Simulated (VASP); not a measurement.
# CdInS2 (P-3m1) in VASP: notebook

Runs on CdInS2. Level: PBE. Tasks: single point, relaxation of cell and atoms.

Everything below comes from runs of VASP 6.6.1. Logs are shortened: lines on timing, memory, paths and dates and some standing lists are left out, and cuts for length are marked.

## Step 1: The cell of the first run

It takes space group P-3m1 (No. 164, trigonal). The conventional cell has a = 3.876 Å, b = 3.876 Å, c = 6.807 Å, α = 90.00°, β = 90.00°, γ = 120.00°. Within 3.7 Å of Cd (site symmetry -3m) lie 6 S at 2.77 Å and 2 In at 3.40 Å. Within 3.9 Å of In (site symmetry -3m) lie 6 S at 2.85 Å and 2 Cd at 3.40 Å and 6 In at 3.88 Å. Within 3.7 Å of S (site symmetry 3m) lie 3 Cd at 2.77 Å and 3 In at 2.85 Å.

## Step 2: Single point, PBE

INCAR

```
ALGO = Normal ; EDIFF = 1E-6
ENCUT = 520 ; GGA = PE
ISIF = 2 ; ISMEAR = -1
LASPH = True ; LCHARG = False
LREAL = False ; LWAVE = False
NBANDS = 26 ; NELM = 100
PREC = Accurate ; SIGMA = 0.15
```

KPOINTS

```
k-points
0
Gamma
  6 6 3
```

POSCAR

```
CdInS2
1.0
    3.8759086470      0.0000000000      0.0000000000
   -1.9379543235      3.3566353511      0.0000000000
    0.0000000000      0.0000000000      6.8069679829
Cd In S
1 1 2
Direct
    0.0000000000      0.0000000000      0.0000000000
    0.0000000000      0.0000000000      0.5000000000
    0.6666666667      0.3333333333      0.7590673135
    0.3333333333      0.6666666667      0.2409326865
```

Potentials or basis: VASP PAW PBE potentials, release 64 (Cd, In_d, S).

The run is started by

```sh
> cat potpaw_PBE.64/Cd/POTCAR potpaw_PBE.64/In_d/POTCAR potpaw_PBE.64/S/POTCAR > POTCAR
> mpirun -np 1 vasp_std > vasp.out
```

OUTCAR:

```text
EDIFF = 1E-6
   ENCUT = 520
   GGA = PE
   ISIF = 2
   ISMEAR = -1
   LASPH = True
   LREAL = False
   NELM = 100
   PREC = Accurate

 ion  position               nearest neighbor table
   1  0.000  0.000  0.000-   3 2.77   4 2.77   3 2.77   4 2.77   3 2.77   4 2.77   2 3.40   2 3.40

   2  0.000  0.000  0.500-   3 2.85   4 2.85   3 2.85   4 2.85   3 2.85   4 2.85   1 3.40   1 3.40

   3  0.667  0.333  0.759-   1 2.77   1 2.77   1 2.77   2 2.85   2 2.85   2 2.85
   4  0.333  0.667  0.241-   1 2.77   1 2.77   1 2.77   2 2.85   2 2.85   2 2.85

  LATTYP: Found a hexagonal cell.
 ALAT       =     3.8759086470
 C/A-ratio  =     1.7562250824

  Lattice vectors:

 A1 = (   3.8759086470,   0.0000000000,   0.0000000000)
 A2 = (  -1.9379543235,   3.3566353511,   0.0000000000)
 A3 = (   0.0000000000,   0.0000000000,   6.8069679829)

Analysis of symmetry for initial positions (statically):
=====================================================================
 Subroutine PRICEL returns:
 Original cell was already a primitive cell.

 Routine SETGRP: Setting up the symmetry group for a
 hexagonal supercell.

 Subroutine GETGRP returns: Found 12 space group operations
 (whereof 12 operations were pure point group operations)
 out of a pool of 24 trial point group operations.

The static configuration has the point symmetry D_3d.

Analysis of symmetry for dynamics (positions and initial velocities):
=====================================================================
 Subroutine PRICEL returns:
 Original cell was already a primitive cell.

 Routine SETGRP: Setting up the symmetry group for a
 hexagonal supercell.

 Subroutine GETGRP returns: Found 12 space group operations
 (whereof 12 operations were pure point group operations)
 out of a pool of 24 trial point group operations.

The dynamic configuration has the point symmetry D_3d.

 Subroutine INISYM returns: Found 12 space group operations
 (whereof 12 operations are pure point group operations),
 and found     1 'primitive' translations

----------------------------------------------------------------------------------------

                                     Primitive cell

  volume of cell :      88.5587

  direct lattice vectors                    reciprocal lattice vectors
     3.875908647  0.000000000  0.000000000     0.258004017  0.148958689  0.000000000
    -1.937954324  3.356635351  0.000000000     0.000000000  0.297917377  0.000000000
     0.000000000  0.000000000  6.806967983     0.000000000  0.000000000  0.146908286

  length of vectors
     3.875908647  3.875908647  6.806967983     0.297917377  0.297917377  0.146908286

  position of ions in fractional coordinates (direct lattice)
     0.000000000  0.000000000  0.000000000
     0.000000000  0.000000000  0.500000000
     0.666666667  0.333333333  0.759067313
     0.333333333  0.666666667  0.240932687

  ion indices of the primitive-cell ions
   primitive index   ion index
                 1           1
                 2           2
                 3           3
                 4           4

----------------------------------------------------------------------------------------

 KPOINTS: k-points

Automatic generation of k-mesh.
 Grid dimensions read from file:
 generate k-points for:    6    6    3

 Generating k-lattice:

  Cartesian coordinates                     Fractional coordinates (reciprocal lattice)
     0.043000669  0.024826448  0.000000000     0.166666667 -0.000000000  0.000000000
     0.000000000  0.049652896  0.000000000     0.000000000  0.166666667  0.000000000
     0.000000000  0.000000000  0.048969429     0.000000000  0.000000000  0.333333333

  Length of vectors
     0.049652896  0.049652896  0.048969429

  Shift w.r.t. Gamma in fractional coordinates (k-lattice)
     0.000000000  0.000000000  0.000000000

 Subroutine IBZKPT returns following result:
 ===========================================

 Found     17 irreducible k-points:

 Following reciprocal coordinates:
            Coordinates               Weight
  0.000000  0.000000  0.000000      1.000000
  0.166667  0.000000  0.000000      6.000000
  0.333333  0.000000  0.000000      6.000000
  0.500000  0.000000  0.000000      3.000000
  0.166667  0.166667  0.000000      6.000000
  0.333333  0.166667  0.000000     12.000000
[... 9 lines left out ...]
 -0.166667  0.500000  0.333333     12.000000
  0.333333  0.333333  0.333333      4.000000
   k-points           NKPTS =     17   k-points in BZ     NKDIM =     17   number of bands    NBANDS=     26
   number of dos      NEDOS =    301   number of ions     NIONS =      4
   total plane-waves  NPLWV =  48600
   dimension x,y,z NGX =    30 NGY =   30 NGZ =   54
   dimension x,y,z NGXF=    60 NGYF=   60 NGZF=  108
   ions per type =               1   1   2
   NGX,Y,Z   is equivalent  to a cutoff of  12.87, 12.87, 13.19 a.u.
   NGXF,Y,Z  is equivalent  to a cutoff of  25.74, 25.74, 26.38 a.u.
 SYSTEM =  unknown system
   PREC   = accura    normal or accurate (medium, high low for compatibility)
   ISTART =      0    job   : 0-new  1-cont  2-samecut
   ICHARG =      2    charge: 1-file 2-atom 10-const
   ISPIN  =      1    spin polarized calculation?
   LNONCOLLINEAR =      F non collinear calculations
   LSORBIT =      F    spin-orbit coupling
   LASPH  =      T    aspherical Exc in radial PAW
   ENCUT  =  520.0 eV  38.22 Ry    6.18 a.u.   7.21  7.21 12.66*2*pi/ulx,y,z
   NELM   =    100;   NELMIN=  2; NELMDL= -5     # of ELM steps
   EDIFF  = 0.1E-05   stopping-criterion for ELM
   LREAL  =      F    real-space projection
   EDIFFG = 0.1E-04   stopping-criterion for IOM
   NSW    =      0    number of steps for IOM
   IBRION =     -1    ionic relax: 0-MD 1-quasi-New 2-CG
   NFREE  =      0    steps in history (QN), initial steepest desc. (CG)
   ISIF   =      2    stress and relaxation
   ISYM   =      2    0-nonsym 1-usesym 2-fastsym
   POTIM  = 0.5000    time-step for ionic-motion
   TEBEG  =    0.0;   TEEND  =   0.0 temperature during run
   PSTRESS=    0.0 pullay stress
   NELECT =      37.0000    total number of electrons
   NUPDOWN=      -1.0000    fix difference up-down
   EMIN   =  10.00;   EMAX   =-10.00  energy-range for DOS
   EFERMI =   0.00;   METHOD = LEGACY
   ISMEAR =    -1;   SIGMA  =   0.15  broadening in eV -4-tet -1-fermi 0-gaus
   EFERMI_NEDOS =   21; number of points for ismear=-14 and -15
   IALGO  =     38    algorithm
   IMIX   =      4    mixing-type and parameters
     AMIX     =   0.40;   BMIX     =  1.00
     AMIX_MAG =   1.60;   BMIX_MAG =  1.00
  volume/ion in A,a.u.               =      22.14       149.41
  Fermi-wavevector in a.u.,A,eV,Ry     =   1.223860  2.312759 20.379246  1.497832
  Thomas-Fermi vector in A             =   2.358955
   LORBIT       =      0    0 simple, 1 ext, 2 COOP (PROOUT), +10 PAW based schemes
   GGA     = PE    functional components
   LHFCALC =     F    Hartree Fock is set to
   AEXX    =    0.0000 exact exchange contribution
   IVDW    =     0    specifies the selected vdW correction
   LEPSILON=     F    determine dielectric tensor
   LRPA    =     F    only Hartree local field effects (RPA)
 non-spin polarized calculation
  energy-cutoff  :      520.00
  volume of cell :       88.56
 maximum number of plane-waves:      2401
 NGX is ok and might be reduce to    30

 number of electron      37.0000005 magnetization

 Free energy of the ion-electron system (eV)
  ---------------------------------------------------
  ext. energy  EPLUGINS =         0.00000000
  ---------------------------------------------------
  free energy    TOTEN  =       -13.13410155 eV

  energy without entropy =      -13.04632380  energy(sigma->0) =      -13.09021268

 E-fermi :   5.1527     XC(G=0): -10.0547

 val. band max:        5.1507297941   @ k =   0.5000   0.0000   0.0000
 cond. band min:       5.1625308050   @ k =  -0.1667   0.5000   0.3333
 fundamental gap:      0.0118010109
 Fermi energy:         5.1526872159

 k-point     1 :       0.0000    0.0000    0.0000
  band No.  band energies     occupation
      1      -9.4722      2.00000
      2      -9.4654      2.00000
      3      -9.4654      2.00000
      4      -9.4005      2.00000
      5      -9.4005      2.00000
      6      -8.6915      2.00000
[... 18 lines left out ...]
     25      12.1660      0.00000
     26      12.1660      0.00000

 k-point     2 :       0.1667    0.0000    0.0000
  band No.  band energies     occupation
      1      -9.5297      2.00000
      2      -9.4583      2.00000
      3      -9.4467      2.00000
      4      -9.4225      2.00000
      5      -9.4003      2.00000
      6      -8.4901      2.00000
[... 18 lines left out ...]
     25      11.5731      0.00000
     26      11.5832      0.00000

 k-point     3 :       0.3333    0.0000    0.0000
  band No.  band energies     occupation
      1      -9.6602      2.00000
      2      -9.4560      2.00000
      3      -9.4317      2.00000
      4      -9.4132      2.00000
      5      -9.3767      2.00000
      6      -7.9899      2.00000
[... 18 lines left out ...]
     25      11.4054      0.00000
     26      12.9245      0.00000

 k-point     4 :       0.5000    0.0000    0.0000
  band No.  band energies     occupation
      1      -9.7176      2.00000
      2      -9.4634      2.00000
      3      -9.4332      2.00000
      4      -9.3985      2.00000
      5      -9.3556      2.00000
      6      -7.6356      2.00000
[... 18 lines left out ...]
     25      11.2173      0.00000
     26      13.8407      0.00000
[... 293 lines left out ...]
      1      -9.6716      2.00000
      2      -9.4841      2.00000
      3      -9.4425      2.00000
      4      -9.4041      2.00000
      5      -9.3735      2.00000
      6      -7.6236      2.00000
[... 18 lines left out ...]
     25      11.5138      0.00000
     26      12.2696      0.00000

 k-point    16 :      -0.1667    0.5000    0.3333
  band No.  band energies     occupation
      1      -9.6695      2.00000
      2      -9.4847      2.00000
      3      -9.4423      2.00000
      4      -9.4042      2.00000
      5      -9.3736      2.00000
      6      -7.6769      2.00000
[... 18 lines left out ...]
     25      11.6111      0.00000
     26      12.2526      0.00000

 k-point    17 :       0.3333    0.3333    0.3333
  band No.  band energies     occupation
      1      -9.5944      2.00000
      2      -9.5944      2.00000
      3      -9.4041      2.00000
      4      -9.4041      2.00000
      5      -9.4034      2.00000
      6      -7.3736      2.00000
[... 18 lines left out ...]
     25      11.9011      0.00000
     26      11.9011      0.00000

------------------------ aborting loop because EDIFF is reached ----------------------------------------

  FORCE on cell =-STRESS in cart. coord.  units (eV):
  Direction    XX          YY          ZZ          XY          YZ          ZX
  --------------------------------------------------------------------------------------
  -------------------------------------------------------------------------------------
  Total        0.0758923      0.0758923      0.0880346      0.0000000      0.0000000      0.0000000
  in kB        1.3730207      1.3730207      1.5926944      0.0000000      0.0000000      0.0000000
  external PRESSURE =       1.4462452 kB  Pullay stress =       0.0000000 kB

 VOLUME and BASIS-vectors are now :
 -----------------------------------------------------------------------------
  energy-cutoff  :      520.00
  volume of cell :       88.56
      direct lattice vectors                 reciprocal lattice vectors
     3.875908647  0.000000000  0.000000000     0.258004017  0.148958689  0.000000000
    -1.937954324  3.356635351  0.000000000     0.000000000  0.297917377  0.000000000
     0.000000000  0.000000000  6.806967983     0.000000000  0.000000000  0.146908286

 POSITION                                       TOTAL-FORCE (eV/Angst)
 -----------------------------------------------------------------------------------
      0.00000      0.00000      0.00000         0.000000      0.000000      0.000000
      0.00000      0.00000      3.40348         0.000000      0.000000      0.000000
      1.93795      1.11888      5.16695         0.000000      0.000000     -0.025746
     -0.00000      2.23776      1.64002        -0.000000     -0.000000      0.025746
 -----------------------------------------------------------------------------------
    total drift:                                0.000000      0.000000      0.000000

  FREE ENERGIE OF THE ION-ELECTRON SYSTEM (eV)
  ---------------------------------------------------
  free  energy   TOTEN  =       -13.1341015490 eV

  energy  without entropy=      -13.0463238014  energy(sigma->0) =      -13.09021268
```

Wall time 23 s (1 thread of AMD EPYC 9R45 (Zen 5), shared host); peak memory 0.19 GiB.

What came out:

```yaml
Free_energy: -13.1341 eV
Pressure: 0.1 GPa
Largest_force: 0.026 eV/Å
Band_gap_on_the_k_mesh: zero (an odd number of electrons rules out a gap without spin polarisation)
```

Forces in eV/Å, atoms in the order of the input:
```
Cd   0.000  0.000  0.000
In   0.000  0.000  0.000
S    0.000  0.000 -0.026
S    0.000  0.000  0.026
```

Levels at points of the mesh, in eV from the Fermi level:
```csv
k point,band 15,band 16,band 17,band 18,band 19,band 20,band 21,band 22,band 23,band 24
"(0.00, 0.00, 0.00)",-1.97,-1.97,-1.81,-1.46,-1.46,1.93,4.48,4.95,4.95,6.65
"(0.50, 0.00, 0.00)",-4.38,-3.41,-3.18,-1.60,0.00,1.92,2.02,3.90,4.22,5.93
```

Caveat: spin-orbit coupling is left out, which moves the levels of the heavy elements; an odd number of electrons without spin polarisation forces a metal; a magnetic or distorted state may lie lower.

## Step 3: Single point, PBE

This run uses another cell than the first one, of 22.97 Å³/atom.

INCAR

```
SYSTEM = CdInS2
PREC = Accurate
ENCUT = 520
EDIFF = 1E-6
ISMEAR = -1
SIGMA = 0.15
LREAL = .False.
LASPH = .True.
NELM = 100
ALGO = Normal
ISIF = 2
LWAVE = .False.
LCHARG = .False.
GGA = PE
NBANDS = 26
```

KPOINTS

```
regular mesh
0
Gamma
  6 6 3
  0 0 0
```

POSCAR

```
CdInS2
1.0
    3.9311440498      0.0000000000      0.0000000000
   -1.9655720249      3.4044706131      0.0000000000
    0.0000000000      0.0000000000      6.8646337763
Cd In S
1 1 2
Direct
    0.0000000000      0.0000000000      0.0000000000
    0.0000000000      0.0000000000      0.5000000000
    0.6666666667      0.3333333333      0.7603625428
    0.3333333333      0.6666666667      0.2396374572
```

Potentials or basis: VASP PAW PBE potentials, release 64 (Cd, In_d, S).

The run is started by

```sh
> cat potpaw_PBE.64/Cd/POTCAR potpaw_PBE.64/In_d/POTCAR potpaw_PBE.64/S/POTCAR > POTCAR
> mpirun -np 1 vasp_std > vasp.out
```

OUTCAR:

```text
SYSTEM = CdInS2
   PREC = Accurate
   ENCUT = 520
   EDIFF = 1E-6
   ISMEAR = -1
   LREAL = .False.
   LASPH = .True.
   NELM = 100
   ISIF = 2
   GGA = PE

 ion  position               nearest neighbor table
   1  0.000  0.000  0.000-   3 2.80   4 2.80   3 2.80   4 2.80   3 2.80   4 2.80   2 3.43   2 3.43

   2  0.000  0.000  0.500-   3 2.89   4 2.89   3 2.89   4 2.89   3 2.89   4 2.89   1 3.43   1 3.43

   3  0.667  0.333  0.760-   1 2.80   1 2.80   1 2.80   2 2.89   2 2.89   2 2.89
[... 685 lines left out ...]
  Direction    XX          YY          ZZ          XY          YZ          ZX
  --------------------------------------------------------------------------------------
  -------------------------------------------------------------------------------------
  Total       -1.0596600     -1.0596600     -1.0811571      0.0000000      0.0000000      0.0000000
  in kB      -18.4795420    -18.4795420    -18.8544320      0.0000000      0.0000000      0.0000000
  external PRESSURE =     -18.6045054 kB  Pullay stress =       0.0000000 kB

 VOLUME and BASIS-vectors are now :
 -----------------------------------------------------------------------------
  energy-cutoff  :      520.00
  volume of cell :       91.87
      direct lattice vectors                 reciprocal lattice vectors
     3.931144050  0.000000000  0.000000000     0.254378875  0.146865712  0.000000000
    -1.965572025  3.404470613  0.000000000     0.000000000  0.293731424  0.000000000
     0.000000000  0.000000000  6.864633776     0.000000000  0.000000000  0.145674195

 POSITION                                       TOTAL-FORCE (eV/Angst)
 -----------------------------------------------------------------------------------
      0.00000      0.00000      0.00000         0.000000      0.000000      0.000000
      0.00000      0.00000      3.43232         0.000000      0.000000      0.000000
      1.96557      1.13482      5.21961         0.000000     -0.000000     -0.023092
     -0.00000      2.26965      1.64502        -0.000000      0.000000      0.023092
 -----------------------------------------------------------------------------------
    total drift:                                0.000000      0.000000      0.000000

  FREE ENERGIE OF THE ION-ELECTRON SYSTEM (eV)
  ---------------------------------------------------
  free  energy   TOTEN  =       -13.1159444066 eV

  energy  without entropy=      -13.0244493115  energy(sigma->0) =      -13.07019686
```

stdout:

```text
POSCAR found type information on POSCAR CdInS
 POSCAR found :  3 types and       4 ions
 scaLAPACK will be used
 LDA part: xc-table for (Slater+PW92), standard interpolation
 POSCAR, INCAR and KPOINTS ok, starting setup
 FFT: planning ... GRIDC
 FFT: planning ... GRID_SOFT
 FFT: planning ... GRID
 WAVECAR not read
 entering main loop
```

Run time: 23 s. Hardware: 1 thread of AMD EPYC 9R45 (Zen 5), shared host; peak memory 0.19 GiB.

What came out:

```
Free energy            : -13.1159 eV
Pressure               : -1.9 GPa
Largest force          : 0.023 eV/Å
Band gap on the k mesh : zero (an odd number of electrons rules out a gap without spin polarisation)
```

Forces in eV/Å, atoms in the order of the input:
```
Cd   0.000  0.000  0.000
In   0.000  0.000  0.000
S    0.000  0.000 -0.023
S    0.000  0.000  0.023
```

Caveat: spin-orbit coupling is left out, which moves the levels of the heavy elements; an odd number of electrons without spin polarisation forces a metal; a magnetic or distorted state may lie lower.

(Part 1 of 3 ends here.)

The gap in the log of VASP goes by the Fermi energy; the results here count the filled bands.